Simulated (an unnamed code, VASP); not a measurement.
One calculation of HgTe, two programs

The input INCAR:

```
  ALGO = Normal
  EDIFF = 1E-6
  ENCUT = 520
  GGA = PS
  ISIF = 2
  ISMEAR = 0
  LASPH = T
  LCHARG = T
  LELF = T
  LREAL = F
  LVHAR = T
  LWAVE = F
  NBANDS = 36
  NELM = 60
  PREC = Accurate
  SIGMA = 0.02
```

Contents of KPOINTS:

```
k-points
0
Gamma
  6 6 4
```

POSCAR

```
HgTe
1.0
    4.6554375016      0.0000000000      0.0000000000
   -2.3277187508      4.0317271421      0.0000000000
    0.0000000000      0.0000000000     10.4231886400
Hg Te
3 3
Direct
    0.3161415300      0.3161415300      0.0000000000
    0.0000000000      0.6838584700      0.6666666667
    0.6838584700      0.0000000000      0.3333333333
    0.4855709500      0.4855709500      0.5000000000
    0.0000000000      0.5144290500      0.1666666667
    0.5144290500      0.0000000000      0.8333333333
```

Input for the unnamed code:

```yaml
crystal:
  lattice:
    - [4.6554375016, 0.0, 0.0]
    - [-2.3277187508, 4.0317271421, 0.0]
    - [0.0, 0.0, 10.42318864]
  atoms:
    - { symbol: Hg, position: [0.31614153, 0.31614153, 0.0] }
    - { symbol: Hg, position: [0.0, 0.68385847, 0.6666666667] }
    - { symbol: Hg, position: [0.68385847, 0.0, 0.3333333333] }
    - { symbol: Te, position: [0.48557095, 0.48557095, 0.5] }
    - { symbol: Te, position: [0.0, 0.51442905, 0.1666666667] }
    - { symbol: Te, position: [0.51442905, 0.0, 0.8333333333] }
basis:
  ecutwfc: 460
kpoints:
  mp_grid: { grid: [6, 6, 4] }
hamiltonian:
  xc: pbesol
scf:
  occupations: { method: gaussian, width: 0.02 }
output:
  forces: true
  stress: true
  eigenvalues: true
```

Alike in both runs: task single point; functional PBEsol; k mesh 6 × 6 × 4; occupations gaussian, width 0.02 eV; no spin polarisation.

```csv
,VASP,unnamed code
version,VASP 6.6.1,unnamed code
potentials or method,"VASP PAW PBE potentials, release 64 (Hg, Te), cutoff 520 eV","scalar-relativistic, plane waves, PAW"
valence electrons in the cell,54,108
```

```csv
,VASP,unnamed code,unnamed code less VASP
gap on the k mesh at the Fermi level (eV),0.59,0.61,+0.014
least direct gap on the mesh (eV),0.77,0.78,+0.010
pressure (GPa),-1.6,-1.7,-0.13
"traceless stress, the component that is largest in VASP (GPa)",-0.21,-0.23,-0.024
rms of the force components (eV/Å),0.020,0.014,-0.0057
```

VASP's potentials were made for PBE, not for PBEsol. Atom by atom the forces differ by 0.017 eV/Å (rms over components). VASP's potentials hold 54 valence electrons a cell and the unnamed code's 108, so a difference there can come from the potentials and not from the codes.

Neither program's run includes spin-orbit coupling.

Run times:

|  | unnamed code | VASP |
| --- | --- | --- |
| wall time | 29 s | not given |
| run on | 1 thread | 1 core |
| processor | Arm Neoverse V1 | AMD EPYC 7571 |
| launch command | `dft run input.yaml --threads 1 --pin off --max-ram 2560MiB --backend cpu --events-out ev --progress --plain --runs-dir out` | `mpirun -np 1 vasp_std > vasp.out` |

Each time is that of a single run on a host shared with other jobs, which can slow it. A time includes anything else that the run computed. The unnamed code was a development build. These times show the scale of the cost.
